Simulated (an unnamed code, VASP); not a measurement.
SiSb2Cl2 in VASP and in the unnamed code

Contents of INCAR:

```
SYSTEM = SiSb2Cl2
PREC = Accurate
ENCUT = 600
EDIFF = 1E-6
ISMEAR = 0
SIGMA = 0.1
LREAL = .FALSE.
LASPH = .TRUE.
NELM = 60
ALGO = Normal
ISIF = 3
LWAVE = .FALSE.
LCHARG = .FALSE.
GGA = PE
IBRION = 2
NSW = 90
EDIFFG = -0.04
```

File KPOINTS:

```
Automatic mesh
0
G
  6 6 6
  0 0 0
```

POSCAR

```
SiSb2Cl2
1.0
   -2.2525198446      2.2525198446      5.9100768200
    2.2525198446     -2.2525198446      5.9100768200
    2.2525198446      2.2525198446     -5.9100768200
Si Sb Cl
1 2 2
Direct
    0.0000000000      0.0000000000      0.0000000000
    0.2500000000      0.7500000000      0.5000000000
    0.7500000000      0.2500000000      0.5000000000
    0.6260000000      0.6260000000      0.0000000000
    0.3740000000      0.3740000000      0.0000000000
```

Input for the unnamed code:

```yaml
crystal:
  lattice:
    - [-2.2525198446, 2.2525198446, 5.91007682]
    - [2.2525198446, -2.2525198446, 5.91007682]
    - [2.2525198446, 2.2525198446, -5.91007682]
  atoms:
    - { symbol: Si, position: [0.0, 0.0, 0.0] }
    - { symbol: Sb, position: [0.25, 0.75, 0.5] }
    - { symbol: Sb, position: [0.75, 0.25, 0.5] }
    - { symbol: Cl, position: [0.626, 0.626, 0.0] }
    - { symbol: Cl, position: [0.374, 0.374, 0.0] }
basis:
  ecutwfc: 420
kpoints:
  mp_grid: { grid: [6, 6, 6] }
hamiltonian:
  xc: pbe
scf:
  occupations: { method: gaussian, width: 0.1 }
  lower_state_search: "off"
output:
  forces: true
  stress: true
  eigenvalues: true
relax:
  adjacent_minimum: "off"
  f_tol: 0.04
  max_steps: 70
  cell: { stress_tol: 0.4 }
```

Alike in both runs: task relaxation of cell and atoms; functional PBE; k mesh 6 × 6 × 6; occupations gaussian, width 0.1 eV; no spin polarisation.

|  | VASP | unnamed code |
| --- | --- | --- |
| version | VASP 6.6.1 | unnamed code |
| potentials or method | VASP PAW PBE potentials, release 64 (Si, Sb, Cl), cutoff 600 eV | scalar-relativistic, plane waves, PAW |
| valence electrons in the cell | 28 | 48 |

The unnamed code gave:

```
gap on the k mesh at the Fermi level, each at its own relaxed structure (eV) : none
relaxed volume (Å³/atom)                                                     : 33.16
relaxed cell length with the largest relative difference (Å)                 : 11.108
```

Question: Estimate VASP's values.

Answer: gap on the k mesh at the Fermi level, each at its own relaxed structure (eV): none; relaxed volume (Å³/atom): 31.13; relaxed cell length with the largest relative difference (Å): 10.432.

A gap of «none» marks a metal or a gap that the smearing closes. One of these differences is far larger than is usual between the two programs; its cause wasn't traced. VASP's potentials hold 28 valence electrons a cell and the unnamed code's 48, so a difference there can come from the potentials and not from the codes.

Neither program's run includes spin-orbit coupling. Noted on VASP's run: the volume moved by over 15 %.

Cost of the runs:

|  | VASP | unnamed code |
| --- | --- | --- |
| wall time | not given | 222 s |
| run on | 1 core | 1 thread |
| processor | Intel Xeon 6975P-C (Granite Rapids) | Arm Neoverse V1 |
| launch command | `mpirun -np 1 vasp_std > vasp.out` | `dft run input.yaml --threads 1 --pin off --max-ram 2560MiB --backend cpu --events-out ev --progress --plain --runs-dir out` |

Each run was timed once on a shared host, so it is rough. The unnamed code's time covers its whole relaxation, of 28 steps. The unnamed code was a development build.
